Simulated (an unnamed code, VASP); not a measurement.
Two plane-wave programs on Li3Se2

File INCAR:

```
SYSTEM = Li3Se2
PREC = Accurate
ENCUT = 520
EDIFF = 1E-6
ISMEAR = 0
SIGMA = 0.1
LREAL = .FALSE.
LASPH = .TRUE.
NELM = 100
ALGO = Normal
ISIF = 2
LWAVE = .FALSE.
LCHARG = .FALSE.
GGA = PE
NBANDS = 18
```

Contents of KPOINTS:

```
regular mesh
0
G
  6 6 6
  0 0 0
```

POSCAR

```
Li3Se2
1.0
    1.7754208283      1.0250396931      8.2299761315
   -1.7754208283      1.0250396931      8.2299761315
    0.0000000000     -2.0500793863      8.2299761315
Li Se
3 2
Direct
    0.0000000000      0.0000000000      0.0000000000
    0.2095000000      0.2095000000      0.2095000000
    0.7905000000      0.7905000000      0.7905000000
    0.4000000000      0.4000000000      0.4000000000
    0.6000000000      0.6000000000      0.6000000000
```

Input for the unnamed code:

```yaml
crystal:
  lattice:
    - [1.7754208283, 1.0250396931, 8.2299761315]
    - [-1.7754208283, 1.0250396931, 8.2299761315]
    - [0.0, -2.0500793863, 8.2299761315]
  atoms:
    - { symbol: Li, position: [0.0, 0.0, 0.0] }
    - { symbol: Li, position: [0.2095, 0.2095, 0.2095] }
    - { symbol: Li, position: [0.7905, 0.7905, 0.7905] }
    - { symbol: Se, position: [0.4, 0.4, 0.4] }
    - { symbol: Se, position: [0.6, 0.6, 0.6] }
basis:
  ecutwfc: 420
kpoints:
  mp_grid: { grid: [6, 6, 6] }
hamiltonian:
  xc: pbe
scf:
  occupations: { method: gaussian, width: 0.1 }
  lower_state_search: "off"
output:
  forces: true
  stress: true
  eigenvalues: true
```

Alike in both runs: task single point; functional PBE; k mesh 6 × 6 × 6; occupations gaussian, width 0.1 eV; no spin polarisation.

|  | VASP | unnamed code |
| --- | --- | --- |
| version | VASP 6.6.1 | unnamed code |
| potentials or method | VASP PAW PBE potentials, release 64 (Li_sv, Se) | scalar-relativistic, plane waves, PAW |
| plane-wave cutoff (eV) | 520 | 420 |
| valence electrons in the cell | 21 | 41 |

```tsv
	VASP	unnamed code	unnamed code less VASP
gap on the k mesh at the Fermi level (eV)	none	none	-
rms of the force components (eV/Å)	0.400	0.403	+0.0027
```

Atom by atom the forces differ by 0.003 eV/Å (rms over components). A gap of «none» marks a metal or a gap that the smearing closes. The functional is the same, so the differences come from potentials, cutoffs and numerics. VASP's potentials hold 21 valence electrons a cell and the unnamed code's 41, so a difference there can come from the potentials and not from the codes.

Noted on VASP's run: the cutoff is under 1.25 times that of the potentials, so the pressure is a little rough.

How long it took:

|  | unnamed code | VASP |
| --- | --- | --- |
| wall time | 4 s | not given |
| run on | 1 thread | 1 core |
| processor | Intel Xeon Platinum 8488C (Sapphire Rapids) | Intel Xeon 8259CL |
| launch command | `dft run input.yaml --threads 1 --pin off --max-ram 2560MiB --backend cpu --events-out ev --progress --plain --runs-dir out` | `mpirun -np 1 vasp_std > vasp.out` |

Each time is that of a single run on a host shared with other jobs, which can slow it. A time includes anything else that the run computed. The unnamed code was a development build. These times show the scale of the cost.
